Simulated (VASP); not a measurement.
# Si18N23 (a cell with a defect) in VASP: single point with PBEsol

Aim: the single point of Si18N23 (a cell with a defect) with PBEsol.

All numbers are computed with VASP 6.6.1; they aren't measurements. Logs are shortened: lines on timing, memory, paths and dates and some standing lists are left out, and cuts for length are marked.

## 1. The cell of the first run

The cell holds a defect, 41 atoms: a = 7.625 Å, b = 7.625 Å, c = 8.731 Å, α = 90.00°, β = 90.00°, γ = 120.00°.

## 2. Single point, PBEsol

Contents of INCAR:

```
ALGO = Normal
EDIFF = 1E-6
ENCUT = 520
GGA = PS
GGA_COMPAT = False
ISIF = 2
ISMEAR = -1
LASPH = True
LCHARG = False
LREAL = Auto
LWAVE = False
NBANDS = 120
NELECT = 184.0
NELM = 120
PREC = Accurate
SIGMA = 0.05
```

Contents of KPOINTS:

```
k-points
0
Gamma
  1 1 1
```

Contents of POSCAR:

```
Si18N23
1.0
    7.6247150000      0.0000000000      0.0000000000
   -3.8123570000      6.6031970000      0.0000000000
    0.0000000000      0.0000000000      8.7312990000
Si N
18 23
Direct
    0.1813700000      0.7647200000      0.0798600000
    0.1420100000      0.7563700000      0.3986400000
    0.2047900000      0.7754000000      0.7809000000
    0.2385900000      0.4070100000      0.0845400000
    0.2345400000      0.4065900000      0.4151700000
    0.2422500000      0.4067000000      0.7535000000
    0.5998400000      0.8255400000      0.0854400000
    0.5401600000      0.8794700000      0.4195200000
    0.6081000000      0.8342000000      0.7526100000
    0.8336700000      0.2353700000      0.2499000000
    0.8360500000      0.2362500000      0.5866800000
    0.8346200000      0.2333800000      0.9187500000
    0.7693800000      0.5909000000      0.2517500000
    0.6672900000      0.5458200000      0.5823800000
    0.7669000000      0.5901500000      0.9189100000
    0.4119400000      0.1749700000      0.2457200000
    0.4115700000      0.1602600000      0.5847000000
    0.4121300000      0.1773500000      0.9203700000
    0.3400400000      0.6668200000      0.0830300000
    0.3068800000      0.6629400000      0.4245200000
    0.3431000000      0.6676800000      0.7462400000
    0.6684700000      0.3295300000      0.2538300000
    0.6664500000      0.3229800000      0.5896700000
    0.6714800000      0.3310800000      0.9163500000
    0.3287700000      0.0275600000      0.0824600000
    0.3383700000      0.0132600000      0.4155700000
    0.3188300000      0.0260000000      0.7509400000
    0.9776600000      0.2967500000      0.0852400000
    0.9757400000      0.2984800000      0.4201400000
    0.9827100000      0.3007300000      0.7493600000
    0.7030700000      0.6694800000      0.0858900000
    0.7039200000      0.6714200000      0.7518800000
    0.6632800000      0.9717200000      0.2521000000
    0.6620100000      0.9761400000      0.5872000000
    0.6736300000      0.9714600000      0.9186700000
    0.0249600000      0.6823100000      0.2320000000
    0.7832700000      0.6966300000      0.4307600000
    0.0286300000      0.6884000000      0.9160300000
    0.3132500000      0.3372000000      0.2536900000
    0.3511200000      0.3631000000      0.5799700000
    0.3118400000      0.3355800000      0.9180100000
```

Potentials or basis: VASP PAW PBE potentials, release 64 (Si, N).

The run is started by

```bash
> cat potpaw_PBE.64/Si/POTCAR potpaw_PBE.64/N/POTCAR > POTCAR
> mpirun -np 1 vasp_gam > vasp.out
```

OUTCAR:

```text
EDIFF = 1E-6
   ENCUT = 520
   GGA = PS
   ISIF = 2
   ISMEAR = -1
   LASPH = True
   LREAL = Auto
   NELECT = 184.0
   NELM = 120
   PREC = Accurate

 ion  position               nearest neighbor table
   1  0.181  0.765  0.080-  36 1.68  19 1.71  25 1.74  38 1.75   3 2.61   2 2.80   4 2.97   7 2.99
                            18 3.07  16 3.08  15 3.09  13 3.12
   2  0.142  0.756  0.399-  36 1.65  20 1.74  26 1.78   8 2.70  13 2.78   1 2.80   5 3.08  16 3.10

   3  0.205  0.775  0.781-  21 1.66  38 1.66  27 1.68   1 2.61   9 2.89  18 2.92   6 2.97  17 3.07
                            15 3.14
   4  0.239  0.407  0.085-  19 1.73  28 1.73  41 1.74  39 1.76   5 2.89   6 2.89   1 2.97   7 3.00
                            18 3.03  16 3.03  12 3.04  10 3.05
   5  0.235  0.407  0.415-  39 1.72  29 1.72  20 1.75  40 1.81   4 2.89   6 2.95  10 3.02  11 3.04
                             2 3.08  16 3.09
   6  0.242  0.407  0.754-  41 1.71  30 1.72  21 1.74  40 1.84   4 2.89   5 2.95   3 2.97  18 3.02
                             9 3.05  11 3.06  12 3.06  17 3.13
   7  0.600  0.826  0.085-  31 1.72  19 1.73  35 1.75  33 1.75   9 2.91   1 2.99   4 3.00   8 3.01
                            15 3.04  13 3.05  12 3.07  10 3.07
   8  0.540  0.879  0.420-  33 1.69  34 1.69  20 1.72  26 2.23   2 2.70  11 2.91  10 2.91   9 3.00
                             7 3.01  17 3.12
   9  0.608  0.834  0.753-  35 1.71  32 1.73  34 1.73  21 1.77  14 2.87   3 2.89   7 2.91   8 3.00
[... 11 lines left out ...]
  15  0.767  0.590  0.919-  24 1.73  31 1.74  32 1.74  38 1.75  13 2.91  18 2.95  14 3.01  12 3.01
                             7 3.04   9 3.05   1 3.09   3 3.14
  16  0.412  0.175  0.246-  22 1.71  25 1.73  39 1.74  26 1.83  18 2.84  17 2.96  13 2.97  10 3.01
                             4 3.03   1 3.08   5 3.09   2 3.10
  17  0.412  0.160  0.585-  23 1.70  27 1.71  26 1.77  40 1.82  14 2.59  18 2.93  16 2.96  11 2.99
                             3 3.07   8 3.12   6 3.13
  18  0.412  0.177  0.920-  41 1.72  24 1.72  25 1.73  27 1.79  16 2.84   3 2.92  17 2.93  15 2.95
                             6 3.02  12 3.03   4 3.03   1 3.07
  19  0.340  0.667  0.083-   1 1.71   4 1.73   7 1.73
  20  0.307  0.663  0.425-   8 1.72   2 1.74   5 1.75
  21  0.343  0.668  0.746-   3 1.66   6 1.74   9 1.77
  22  0.668  0.330  0.254-  16 1.71  10 1.73  13 1.74
  23  0.666  0.323  0.590-  14 1.70  17 1.70  11 1.72
  24  0.671  0.331  0.916-  18 1.72  15 1.73  12 1.74
  25  0.329  0.028  0.082-  16 1.73  18 1.73   1 1.74
  26  0.338  0.013  0.416-  17 1.77   2 1.78  16 1.83   8 2.23
  27  0.319  0.026  0.751-   3 1.68  17 1.71  18 1.79
  28  0.978  0.297  0.085-  10 1.73   4 1.73  12 1.73
  29  0.976  0.298  0.420-   5 1.72  11 1.72  10 1.76
  30  0.983  0.301  0.749-  11 1.72   6 1.72  12 1.77
  31  0.703  0.669  0.086-   7 1.72  13 1.74  15 1.74
  32  0.704  0.671  0.752-  14 1.71   9 1.73  15 1.74
  33  0.663  0.972  0.252-   8 1.69   7 1.75  10 1.77
  34  0.662  0.976  0.587-   8 1.69   9 1.73  11 1.75
  35  0.674  0.971  0.919-   9 1.71  12 1.74   7 1.75
  36  0.025  0.682  0.232-   2 1.65   1 1.68  13 1.72
  37  0.783  0.697  0.431-  14 1.69  13 1.74
  38  0.029  0.688  0.916-   3 1.66  15 1.75   1 1.75
  39  0.313  0.337  0.254-   5 1.72  16 1.74   4 1.76
  40  0.351  0.363  0.580-   5 1.81  17 1.82   6 1.84  14 2.10
  41  0.312  0.336  0.918-   6 1.71  18 1.72   4 1.74

  LATTYP: Found a hexagonal cell.
 ALAT       =     7.6247150000
 C/A-ratio  =     1.1451311951

  Lattice vectors:

 A1 = (   7.6247150000,   0.0000000000,   0.0000000000)
 A2 = (  -3.8123570000,   6.6031970000,   0.0000000000)
 A3 = (   0.0000000000,   0.0000000000,   8.7312990000)

Analysis of symmetry for initial positions (statically):
=====================================================================
 Subroutine PRICEL returns:
 Original cell was already a primitive cell.

 Routine SETGRP: Setting up the symmetry group for a
 hexagonal supercell.

 Subroutine GETGRP returns: Found  1 space group operations
 (whereof  1 operations were pure point group operations)
 out of a pool of 24 trial point group operations.

The static configuration has the point symmetry C_1 .

Analysis of symmetry for dynamics (positions and initial velocities):
=====================================================================
 Subroutine PRICEL returns:
 Original cell was already a primitive cell.

 Routine SETGRP: Setting up the symmetry group for a
 hexagonal supercell.

 Subroutine GETGRP returns: Found  1 space group operations
 (whereof  1 operations were pure point group operations)
 out of a pool of 24 trial point group operations.

The dynamic configuration has the point symmetry C_1 .

 Subroutine INISYM returns: Found  1 space group operations
[... 102 lines left out ...]
                41          41

----------------------------------------------------------------------------------------

 KPOINTS: k-points

Automatic generation of k-mesh.
 Grid dimensions read from file:
 generate k-points for:    1    1    1

 Generating k-lattice:

  Cartesian coordinates                     Fractional coordinates (reciprocal lattice)
     0.131152443  0.075720887  0.000000000     1.000000000 -0.000000000  0.000000000
     0.000000000  0.151441794  0.000000000     0.000000000  1.000000000  0.000000000
     0.000000000  0.000000000  0.114530495     0.000000000  0.000000000  1.000000000

  Length of vectors
     0.151441791  0.151441794  0.114530495

  Shift w.r.t. Gamma in fractional coordinates (k-lattice)
     0.000000000  0.000000000  0.000000000

 Subroutine IBZKPT returns following result:
 ===========================================

 Found      1 irreducible k-points:

 Following reciprocal coordinates:
            Coordinates               Weight
  0.000000  0.000000  0.000000      1.000000
   k-points           NKPTS =      1   k-points in BZ     NKDIM =      1   number of bands    NBANDS=    120
   number of dos      NEDOS =    301   number of ions     NIONS =     41
   total plane-waves  NPLWV = 252000
   dimension x,y,z NGX =    60 NGY =   60 NGZ =   70
   dimension x,y,z NGXF=   120 NGYF=  120 NGZF=  140
   ions per type =              18  23
   NGX,Y,Z   is equivalent  to a cutoff of  13.08, 13.08, 13.33 a.u.
   NGXF,Y,Z  is equivalent  to a cutoff of  26.16, 26.16, 26.66 a.u.
 SYSTEM =  unknown system
   PREC   = accura    normal or accurate (medium, high low for compatibility)
   ISTART =      0    job   : 0-new  1-cont  2-samecut
   ICHARG =      2    charge: 1-file 2-atom 10-const
   ISPIN  =      1    spin polarized calculation?
   LNONCOLLINEAR =      F non collinear calculations
   LSORBIT =      F    spin-orbit coupling
   LASPH  =      T    aspherical Exc in radial PAW
   ENCUT  =  520.0 eV  38.22 Ry    6.18 a.u.  14.18 14.18 16.23*2*pi/ulx,y,z
   NELM   =    120;   NELMIN=  2; NELMDL= -5     # of ELM steps
   EDIFF  = 0.1E-05   stopping-criterion for ELM
   LREAL  =      T    real-space projection
   EDIFFG = 0.1E-04   stopping-criterion for IOM
   NSW    =      0    number of steps for IOM
   IBRION =     -1    ionic relax: 0-MD 1-quasi-New 2-CG
   NFREE  =      0    steps in history (QN), initial steepest desc. (CG)
   ISIF   =      2    stress and relaxation
   ISYM   =      2    0-nonsym 1-usesym 2-fastsym
   POTIM  = 0.5000    time-step for ionic-motion
   TEBEG  =    0.0;   TEEND  =   0.0 temperature during run
   PSTRESS=    0.0 pullay stress
   NELECT =     184.0000    total number of electrons
   NUPDOWN=      -1.0000    fix difference up-down
   EMIN   =  10.00;   EMAX   =-10.00  energy-range for DOS
   EFERMI =   0.00;   METHOD = LEGACY
   ISMEAR =    -1;   SIGMA  =   0.05  broadening in eV -4-tet -1-fermi 0-gaus
   EFERMI_NEDOS =   21; number of points for ismear=-14 and -15
   IALGO  =     38    algorithm
   IMIX   =      4    mixing-type and parameters
     AMIX     =   0.40;   BMIX     =  1.00
     AMIX_MAG =   1.60;   BMIX_MAG =  1.00
  volume/ion in A,a.u.               =      10.72        72.36
  Fermi-wavevector in a.u.,A,eV,Ry     =   1.224603  2.314163 20.403999  1.499652
  Thomas-Fermi vector in A             =   2.359671
   LORBIT       =      0    0 simple, 1 ext, 2 COOP (PROOUT), +10 PAW based schemes
   GGA     = PS    functional components
   LHFCALC =     F    Hartree Fock is set to
   AEXX    =    0.0000 exact exchange contribution
   IVDW    =     0    specifies the selected vdW correction
   LEPSILON=     F    determine dielectric tensor
   LRPA    =     F    only Hartree local field effects (RPA)
 non-spin polarized calculation
  energy-cutoff  :      520.00
  volume of cell :      439.60
 maximum number of plane-waves:      5954
 NGX is ok and might be reduce to    60
   NGX = 29   NGY = 29   NGZ = 33

 number of electron     183.9999996 magnetization

 Free energy of the ion-electron system (eV)
  ---------------------------------------------------
  ext. energy  EPLUGINS =         0.00000000
  ---------------------------------------------------
  free energy    TOTEN  =      -364.71519670 eV

  energy without entropy =     -364.70854312  energy(sigma->0) =     -364.71186991

 E-fermi :   6.5803     XC(G=0): -10.7653

 val. band max:        6.3119515045   @ k =   0.0000   0.0000   0.0000
 cond. band min:       6.8432927021   @ k =   0.0000   0.0000   0.0000
 fundamental gap:      0.5313411976
 Fermi energy:         6.5803364547

 k-point     1 :       0.0000    0.0000    0.0000
  band No.  band energies     occupation
      1     -11.8409      2.00000
      2     -10.7493      2.00000
      3     -10.6596      2.00000
      4     -10.2656      2.00000
      5     -10.0761      2.00000
      6      -9.8680      2.00000
[... 96 lines left out ...]
    103      11.5760      0.00000
    104      11.6426      0.00000
 [bands above 104 left out]

------------------------ aborting loop because EDIFF is reached ----------------------------------------

  FORCE on cell =-STRESS in cart. coord.  units (eV):
  Direction    XX          YY          ZZ          XY          YZ          ZX
  --------------------------------------------------------------------------------------
  -------------------------------------------------------------------------------------
  Total      -38.2600919    -28.4295595    -13.4843125     -0.3657014     -0.7045275     -1.0034406
  in kB     -139.4440094   -103.6153226    -49.1453758     -1.3328477     -2.5677446     -3.6571733
  external PRESSURE =     -97.4015693 kB  Pullay stress =       0.0000000 kB

 VOLUME and BASIS-vectors are now :
 -----------------------------------------------------------------------------
  energy-cutoff  :      520.00
  volume of cell :      439.60
      direct lattice vectors                 reciprocal lattice vectors
     7.624715000  0.000000000  0.000000000     0.131152443  0.075720887  0.000000000
    -3.812357000  6.603197000  0.000000000     0.000000000  0.151441794  0.000000000
     0.000000000  0.000000000  8.731299000     0.000000000  0.000000000  0.114530495

 POSITION                                       TOTAL-FORCE (eV/Angst)
 -----------------------------------------------------------------------------------
     -1.53249      5.04960      0.69728         0.065105      0.115251     -0.118361
     -1.80077      4.99446      3.48065        -0.055944     -0.036287      0.445442
     -1.39464      5.12012      6.81827        -0.085754     -0.045699     -0.190517
      0.26751      2.68757      0.73814         0.089501     -0.022215     -0.109651
      0.23823      2.68479      3.62497        -0.042241      0.150501      0.071634
      0.29660      2.68552      6.57903         0.025680      0.027437      0.004768
[... 33 lines left out ...]
      1.29292      2.39762      5.06389         0.183889      0.061080     -0.021959
      1.09834      2.21590      8.01542        -0.183840      0.019205      0.052492
 -----------------------------------------------------------------------------------
    total drift:                               -0.000558     -0.004500      0.004103

  FREE ENERGIE OF THE ION-ELECTRON SYSTEM (eV)
  ---------------------------------------------------
  free  energy   TOTEN  =      -364.7151967029 eV

  energy  without entropy=     -364.7085431164  energy(sigma->0) =     -364.71186991
```

It took 99 s on 1 thread of Intel Xeon 8481C, shared host; peak memory 0.51 GiB.

Results:

* Free energy: -364.7152 eV
* Largest force: 0.520 eV/Å

Forces on the atoms (eV/Å):
```
Si   0.065  0.115 -0.118
Si  -0.056 -0.036  0.445
Si  -0.086 -0.046 -0.191
Si   0.090 -0.022 -0.110
Si  -0.042  0.151  0.072
Si   0.026  0.027  0.005
Si   0.084  0.071 -0.015
Si  -0.032 -0.087  0.018
Si   0.155 -0.184  0.006
Si   0.024 -0.360  0.132
Si   0.062 -0.232 -0.016
Si  -0.009 -0.260 -0.084
Si  -0.003  0.139  0.180
Si   0.053  0.124  0.071
Si  -0.157  0.153 -0.080
Si  -0.095 -0.029 -0.066
Si  -0.107  0.021  0.097
Si  -0.210 -0.038 -0.079
N   -0.030  0.029 -0.041
N    0.055 -0.052 -0.135
N    0.092  0.020 -0.016
N    0.033 -0.014  0.002
N   -0.175 -0.014 -0.065
N    0.236  0.009 -0.094
N   -0.123  0.072  0.082
N   -0.061  0.151  0.293
N   -0.069  0.285 -0.347
N   -0.094 -0.120  0.062
N   -0.137 -0.165 -0.027
N   -0.080 -0.152 -0.038
N    0.115 -0.081  0.014
N   -0.123 -0.042  0.044
N    0.000  0.145 -0.074
N   -0.001  0.159 -0.031
N    0.114  0.047  0.096
N   -0.065  0.084  0.011
N    0.479 -0.151 -0.136
N    0.238  0.144  0.104
N   -0.165  0.060 -0.001
N    0.184  0.061 -0.022
N   -0.184  0.019  0.052
```

Caveat: the k points lie up to 0.95 Å⁻¹ apart, too coarse for converged energies, forces and pressures; the cell carries a net charge on a neutralising background, which shifts energy and pressure; the cell is charged against a uniform background, so pressure and absolute levels hang on convention; the PAW data sets were made with another functional, which shifts forces and pressure a little.
